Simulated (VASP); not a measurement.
# Si2W (P6/mmm) in VASP: further runs

The runs below take Si2W through single point, relaxation of cell and atoms, with PBE.

Everything below comes from runs of VASP 6.6.1. Logs are shortened: lines on timing, memory, paths and dates and some standing lists are left out, and cuts for length are marked.

**1. The cell of the first run**

Symmetry: P6/mmm, No. 191, hexagonal system. Conventional cell: a = 4.580 Å, b = 4.580 Å, c = 2.541 Å, α = 90.00°, β = 90.00°, γ = 120.00°. Within 3.4 Å of Si (site symmetry -6m2) lie 5 Si at 2.54 to 2.64 Å and 3 W at 2.64 Å. W (site symmetry 6/mmm) has 2 W at 2.54 Å and 6 Si at 2.64 Å within 3.4 Å.

The cell was generated, and may not be a known phase.

**2. Single point, PBE**

INCAR

```
ALGO     = Normal         # electronic algorithm
EDIFF    = 1E-6           # SCF threshold, eV
ENCUT    = 500            # plane-wave cutoff, eV
GGA      = PE             # functional
GGA_COMPAT= F            
ISIF     = 2              # what is computed and relaxed
ISMEAR   = 0              # smearing method
LASPH    = T              # aspherical terms in the spheres
LCHARG   = F              # write CHGCAR
LREAL    = F              # projectors in reciprocal space
LWAVE    = F              # write WAVECAR
NBANDS   = 18             # bands
NELM     = 120            # most SCF steps
PREC     = Accurate       # precision mode
SIGMA    = 0.1            # smearing width, eV
```

KPOINTS

```
k-points
0
Gamma
  6 6 6
```

POSCAR

```
Si2W
1.0
    4.5804869994      0.0000000000      0.0000000000
   -2.2902434997      3.9668181032      0.0000000000
    0.0000000000      0.0000000000      2.5413013768
Si W
2 1
Direct
    0.3333333333      0.6666666667      0.0000000000
    0.6666666667      0.3333333333      0.0000000000
    0.0000000000      0.0000000000      0.0000000000
```

Potentials or basis: VASP PAW PBE potentials, release 64 (Si, W_sv).

The run is started by

```bash
cat potpaw_PBE.64/Si/POTCAR potpaw_PBE.64/W_sv/POTCAR > POTCAR
mpirun -np 1 vasp_std > vasp.out
```

OUTCAR:

```text
EDIFF = 1E-6
   ENCUT = 500
   GGA = PE
   ISIF = 2
   ISMEAR = 0
   LASPH = T
   LREAL = F
   NELM = 120
   PREC = Accurate

 ion  position               nearest neighbor table
   1  0.333  0.667  0.000-   3 2.64   2 2.64   2 2.64   3 2.64   3 2.64   2 2.64
   2  0.667  0.333  0.000-   1 2.64   3 2.64   1 2.64   3 2.64   3 2.64   1 2.64
   3  0.000  0.000  0.000-   1 2.64   2 2.64   2 2.64   1 2.64   2 2.64   1 2.64

  LATTYP: Found a hexagonal cell.
 ALAT       =     4.5804869994
 C/A-ratio  =     0.5548103023

  Lattice vectors:

 A1 = (   4.5804869994,   0.0000000000,   0.0000000000)
 A2 = (  -2.2902434997,   3.9668181032,   0.0000000000)
 A3 = (   0.0000000000,   0.0000000000,   2.5413013768)

Analysis of symmetry for initial positions (statically):
=====================================================================
 Subroutine PRICEL returns:
 Original cell was already a primitive cell.

 Routine SETGRP: Setting up the symmetry group for a
 hexagonal supercell.

 Subroutine GETGRP returns: Found 24 space group operations
 (whereof 24 operations were pure point group operations)
 out of a pool of 24 trial point group operations.

The static configuration has the point symmetry D_6h.

Analysis of symmetry for dynamics (positions and initial velocities):
=====================================================================
 Subroutine PRICEL returns:
 Original cell was already a primitive cell.

 Routine SETGRP: Setting up the symmetry group for a
 hexagonal supercell.

 Subroutine GETGRP returns: Found 24 space group operations
 (whereof 24 operations were pure point group operations)
 out of a pool of 24 trial point group operations.

The dynamic configuration has the point symmetry D_6h.

 Subroutine INISYM returns: Found 24 space group operations
 (whereof 24 operations are pure point group operations),
 and found     1 'primitive' translations

----------------------------------------------------------------------------------------

                                     Primitive cell

  volume of cell :      46.1753

  direct lattice vectors                    reciprocal lattice vectors
     4.580486999  0.000000000  0.000000000     0.218317397  0.126045608  0.000000000
    -2.290243500  3.966818103  0.000000000     0.000000000  0.252091216  0.000000000
     0.000000000  0.000000000  2.541301377     0.000000000  0.000000000  0.393499177

  length of vectors
     4.580486999  4.580486999  2.541301377     0.252091216  0.252091216  0.393499177

  position of ions in fractional coordinates (direct lattice)
     0.333333333  0.666666667  0.000000000
     0.666666667  0.333333333  0.000000000
     0.000000000  0.000000000  0.000000000

  ion indices of the primitive-cell ions
   primitive index   ion index
                 1           1
                 2           2
                 3           3

----------------------------------------------------------------------------------------

 KPOINTS: k-points

Automatic generation of k-mesh.
 Grid dimensions read from file:
 generate k-points for:    6    6    6

 Generating k-lattice:

  Cartesian coordinates                     Fractional coordinates (reciprocal lattice)
     0.036386233  0.021007601  0.000000000     0.166666667  0.000000000  0.000000000
     0.000000000  0.042015203  0.000000000     0.000000000  0.166666667  0.000000000
     0.000000000  0.000000000  0.065583196     0.000000000  0.000000000  0.166666667

  Length of vectors
     0.042015203  0.042015203  0.065583196

  Shift w.r.t. Gamma in fractional coordinates (k-lattice)
     0.000000000  0.000000000  0.000000000

 Subroutine IBZKPT returns following result:
 ===========================================

 Found     28 irreducible k-points:

 Following reciprocal coordinates:
            Coordinates               Weight
  0.000000  0.000000  0.000000      1.000000
  0.166667  0.000000  0.000000      6.000000
  0.333333  0.000000  0.000000      6.000000
  0.500000  0.000000  0.000000      3.000000
  0.166667  0.166667  0.000000      6.000000
  0.333333  0.166667  0.000000     12.000000
[... 16 lines left out ...]
  0.166667  0.000000  0.500000      6.000000
  0.333333  0.000000  0.500000      6.000000
 [... further k-points ...]
   k-points           NKPTS =     28   k-points in BZ     NKDIM =     28   number of bands    NBANDS=     18
   number of dos      NEDOS =    301   number of ions     NIONS =      3
   total plane-waves  NPLWV =  25920
   dimension x,y,z NGX =    36 NGY =   36 NGZ =   20
   dimension x,y,z NGXF=    72 NGYF=   72 NGZF=   40
   ions per type =               2   1
   NGX,Y,Z   is equivalent  to a cutoff of  13.07, 13.07, 13.08 a.u.
   NGXF,Y,Z  is equivalent  to a cutoff of  26.13, 26.13, 26.17 a.u.
 SYSTEM =  unknown system
   PREC   = accura    normal or accurate (medium, high low for compatibility)
   ISTART =      0    job   : 0-new  1-cont  2-samecut
   ICHARG =      2    charge: 1-file 2-atom 10-const
   ISPIN  =      1    spin polarized calculation?
   LNONCOLLINEAR =      F non collinear calculations
   LSORBIT =      F    spin-orbit coupling
   LASPH  =      T    aspherical Exc in radial PAW
   ENCUT  =  500.0 eV  36.75 Ry    6.06 a.u.   8.35  8.35  4.63*2*pi/ulx,y,z
   NELM   =    120;   NELMIN=  2; NELMDL= -5     # of ELM steps
   EDIFF  = 0.1E-05   stopping-criterion for ELM
   LREAL  =      F    real-space projection
   EDIFFG = 0.1E-04   stopping-criterion for IOM
   NSW    =      0    number of steps for IOM
   IBRION =     -1    ionic relax: 0-MD 1-quasi-New 2-CG
   NFREE  =      0    steps in history (QN), initial steepest desc. (CG)
   ISIF   =      2    stress and relaxation
   ISYM   =      2    0-nonsym 1-usesym 2-fastsym
   POTIM  = 0.5000    time-step for ionic-motion
   TEBEG  =    0.0;   TEEND  =   0.0 temperature during run
   PSTRESS=    0.0 pullay stress
   NELECT =      22.0000    total number of electrons
   NUPDOWN=      -1.0000    fix difference up-down
   EMIN   =  10.00;   EMAX   =-10.00  energy-range for DOS
   EFERMI =   0.00;   METHOD = LEGACY
   ISMEAR =     0;   SIGMA  =   0.10  broadening in eV -4-tet -1-fermi 0-gaus
   EFERMI_NEDOS =   21; number of points for ismear=-14 and -15
   IALGO  =     38    algorithm
   IMIX   =      4    mixing-type and parameters
     AMIX     =   0.40;   BMIX     =  1.00
     AMIX_MAG =   1.60;   BMIX_MAG =  1.00
  volume/ion in A,a.u.               =      15.39       103.87
  Fermi-wavevector in a.u.,A,eV,Ry     =   1.278632  2.416265 22.244174  1.634901
  Thomas-Fermi vector in A             =   2.411164
   LORBIT       =      0    0 simple, 1 ext, 2 COOP (PROOUT), +10 PAW based schemes
   GGA     = PE    functional components
   LHFCALC =     F    Hartree Fock is set to
   AEXX    =    0.0000 exact exchange contribution
   IVDW    =     0    specifies the selected vdW correction
   LEPSILON=     F    determine dielectric tensor
   LRPA    =     F    only Hartree local field effects (RPA)
 non-spin polarized calculation
 Gauss-broadening in eV      SIGMA  =   0.10
  energy-cutoff  :      500.00
  volume of cell :       46.18
 maximum number of plane-waves:      1203
 NGX is ok and might be reduce to    36

 number of electron      22.0000001 magnetization

 Free energy of the ion-electron system (eV)
  ---------------------------------------------------
  ext. energy  EPLUGINS =         0.00000000
  ---------------------------------------------------
  free energy    TOTEN  =       -22.76723360 eV

  energy without entropy =      -22.76405021  energy(sigma->0) =      -22.76564190

 E-fermi :   9.7297     XC(G=0): -11.8516

 val. band max:        9.6319440197   @ k =   0.3333   0.3333   0.5000
 cond. band min:       9.8227880402   @ k =   0.3333   0.1667   0.3333
 fundamental gap:      0.1908440205
 Fermi energy:         9.7296841418

 k-point     1 :       0.0000    0.0000    0.0000
  band No.  band energies     occupation
      1     -64.1465      2.00000
      2     -28.3905      2.00000
      3     -28.3905      2.00000
      4     -27.6132      2.00000
      5      -2.9790      2.00000
      6       3.9901      2.00000
[... 10 lines left out ...]
     17      17.9833      0.00000
     18      20.7878      0.00000

 k-point     2 :       0.1667    0.0000    0.0000
  band No.  band energies     occupation
      1     -64.1465      2.00000
      2     -28.3924      2.00000
      3     -28.3910      2.00000
      4     -27.6132      2.00000
      5      -2.6919      2.00000
      6       2.3136      2.00000
[... 10 lines left out ...]
     17      18.3500      0.00000
     18      20.0686      0.00000

 k-point     3 :       0.3333    0.0000    0.0000
  band No.  band energies     occupation
      1     -64.1465      2.00000
      2     -28.3962      2.00000
      3     -28.3918      2.00000
      4     -27.6131      2.00000
      5      -1.8802      2.00000
      6       0.7923      2.00000
[... 10 lines left out ...]
     17      18.2443      0.00000
     18      19.2495      0.00000

 k-point     4 :       0.5000    0.0000    0.0000
  band No.  band energies     occupation
      1     -64.1465      2.00000
      2     -28.3981      2.00000
      3     -28.3923      2.00000
      4     -27.6131      2.00000
      5      -0.9057      2.00000
      6      -0.3684      2.00000
[... 375 lines left out ...]
      4     -28.1901      2.00000
      5       1.3676      2.00000
      6       3.9073      2.00000
[... 10 lines left out ...]
     17      15.4763      0.00000
     18      15.4771      0.00000

 k-point    23 :       0.1667    0.0000    0.5000
  band No.  band energies     occupation
      1     -64.0005      2.00000
      2     -29.2806      2.00000
      3     -28.1915      2.00000
      4     -28.1904      2.00000
      5       1.6751      2.00000
      6       3.8494      2.00000
[... 10 lines left out ...]
     17      15.5783      0.00000
     18      16.2279      0.00000

 k-point    24 :       0.3333    0.0000    0.5000
  band No.  band energies     occupation
      1     -64.0005      2.00000
      2     -29.2803      2.00000
      3     -28.1942      2.00000
      4     -28.1911      2.00000
      5       2.5439      2.00000
      6       3.7989      2.00000
[... 10 lines left out ...]
     17      15.8218      0.00000
     18      17.5823      0.00000

 [... further k-points ...]

------------------------ aborting loop because EDIFF is reached ----------------------------------------

  FORCE on cell =-STRESS in cart. coord.  units (eV):
  Direction    XX          YY          ZZ          XY          YZ          ZX
  --------------------------------------------------------------------------------------
  -------------------------------------------------------------------------------------
  Total       -0.0475617     -0.0475617      0.0650656     -0.0000000     -0.0000000      0.0000000
  in kB       -1.6502805     -1.6502805      2.2576255     -0.0000000     -0.0000000      0.0000000
  external PRESSURE =      -0.3476451 kB  Pullay stress =       0.0000000 kB

 VOLUME and BASIS-vectors are now :
 -----------------------------------------------------------------------------
  energy-cutoff  :      500.00
  volume of cell :       46.18
      direct lattice vectors                 reciprocal lattice vectors
     4.580486999  0.000000000  0.000000000     0.218317397  0.126045608  0.000000000
    -2.290243500  3.966818103  0.000000000     0.000000000  0.252091216  0.000000000
     0.000000000  0.000000000  2.541301377     0.000000000  0.000000000  0.393499177

 POSITION                                       TOTAL-FORCE (eV/Angst)
 -----------------------------------------------------------------------------------
     -0.00000      2.64455      0.00000         0.000000     -0.000000     -0.000000
      2.29024      1.32227      0.00000        -0.000000      0.000000      0.000000
      0.00000      0.00000      0.00000        -0.000000      0.000000     -0.000000
 -----------------------------------------------------------------------------------
    total drift:                                0.000000     -0.000000     -0.000000

  FREE ENERGIE OF THE ION-ELECTRON SYSTEM (eV)
  ---------------------------------------------------
  free  energy   TOTEN  =       -22.7672335965 eV

  energy  without entropy=      -22.7640502099  energy(sigma->0) =      -22.76564190
```

It took 16 s on 1 thread of Intel Xeon 8481C, shared host; peak memory 0.18 GiB.

What came out:

```
Free energy            : -22.7672 eV
Pressure               : 0.0 GPa
Band gap on the k mesh : zero (bands 11 and 12 overlap by 2.83 eV)
```

Caveat: the k points lie up to 0.41 Å⁻¹ apart, too coarse for converged energies and pressures of a metal; spin-orbit coupling is left out, which moves the levels of the heavy elements.

**3. Single point, PBE**

This run uses another cell than the first one, of 15.44 Å³/atom.

INCAR

```
SYSTEM = Si2W
PREC = Accurate
ENCUT = 500
EDIFF = 1E-6
ISMEAR = 0
SIGMA = 0.1
LREAL = .False.
LASPH = .True.
NELM = 120
ALGO = Normal
ISIF = 2
LWAVE = .False.
LCHARG = .True.
GGA = PE
LELF = .True.
LVHAR = .True.
NBANDS = 18
GGA_COMPAT = .False.
```

KPOINTS

```
regular mesh
0
Gamma
  12 12 18
  0 0 0
```

POSCAR

```
Si2W
1.0
    4.5369085722      0.0000000000      0.0000000000
   -2.2684542861      3.9290780782      0.0000000000
    0.0000000000      0.0000000000      2.5988837323
Si W
2 1
Direct
    0.3333333333      0.6666666667      0.0000000000
    0.6666666667      0.3333333333      0.0000000000
    0.0000000000      0.0000000000      0.0000000000
```

Potentials or basis: VASP PAW PBE potentials, release 64 (Si, W_sv).

The run is started by

```bash
cat potpaw_PBE.64/Si/POTCAR potpaw_PBE.64/W_sv/POTCAR > POTCAR
mpirun -np 1 vasp_std > vasp.out
```

OUTCAR:

```text
SYSTEM = Si2W
   PREC = Accurate
   ENCUT = 500
   EDIFF = 1E-6
   ISMEAR = 0
   LREAL = .False.
   LASPH = .True.
   NELM = 120
   ISIF = 2
   GGA = PE

 ion  position               nearest neighbor table
   1  0.333  0.667  0.000-   3 2.62   2 2.62   2 2.62   3 2.62   3 2.62   2 2.62
   2  0.667  0.333  0.000-   1 2.62   3 2.62   1 2.62   3 2.62   3 2.62   1 2.62
   3  0.000  0.000  0.000-   1 2.62   2 2.62   2 2.62   1 2.62   2 2.62   1 2.62

  LATTYP: Found a hexagonal cell.
 ALAT       =     4.5369085722
 C/A-ratio  =     0.5728314095

  Lattice vectors:
[... 696 lines left out ...]

  FORCE on cell =-STRESS in cart. coord.  units (eV):
  Direction    XX          YY          ZZ          XY          YZ          ZX
  --------------------------------------------------------------------------------------
  -------------------------------------------------------------------------------------
  Total        0.0060118      0.0060118      0.0888510     -0.0000000     -0.0000000      0.0000000
  in kB        0.2079097      0.2079097      3.0728090     -0.0000000     -0.0000000      0.0000000
  external PRESSURE =       1.1628761 kB  Pullay stress =       0.0000000 kB

 VOLUME and BASIS-vectors are now :
 -----------------------------------------------------------------------------
  energy-cutoff  :      500.00
  volume of cell :       46.33
      direct lattice vectors                 reciprocal lattice vectors
     4.536908572  0.000000000  0.000000000     0.220414404  0.127256316  0.000000000
    -2.268454286  3.929078078  0.000000000     0.000000000  0.254512631  0.000000000
     0.000000000  0.000000000  2.598883732     0.000000000  0.000000000  0.384780584

 POSITION                                       TOTAL-FORCE (eV/Angst)
 -----------------------------------------------------------------------------------
     -0.00000      2.61939      0.00000         0.000000     -0.000000      0.000000
      2.26845      1.30969      0.00000        -0.000000      0.000000     -0.000000
      0.00000      0.00000      0.00000        -0.000000      0.000000      0.000000
 -----------------------------------------------------------------------------------
    total drift:                                0.000000     -0.000000     -0.000000

  FREE ENERGIE OF THE ION-ELECTRON SYSTEM (eV)
  ---------------------------------------------------
  free  energy   TOTEN  =       -22.6587786759 eV

  energy  without entropy=      -22.6507823004  energy(sigma->0) =      -22.65478049
```

stdout:

```text
POSCAR found type information on POSCAR SiW
 POSCAR found :  2 types and       3 ions
 scaLAPACK will be used
 LDA part: xc-table for (Slater+PW92), standard interpolation
 POSCAR, INCAR and KPOINTS ok, starting setup
 FFT: planning ... GRIDC
 FFT: planning ... GRID_SOFT
 FFT: planning ... GRID
 WAVECAR not read
 entering main loop
```

It took 60 s on 1 thread of Intel Xeon (Emerald Rapids), shared host; peak memory 0.28 GiB.

Results:

```
Free energy            : -22.6588 eV
Pressure               : 0.1 GPa
Band gap on the k mesh : zero (bands 11 and 12 overlap by 3.23 eV)
```

Caveat: spin-orbit coupling is left out, which moves the levels of the heavy elements.

(Continued in part 2 of 2.)

The gap in the log of VASP goes by the Fermi energy; the results here count the filled bands.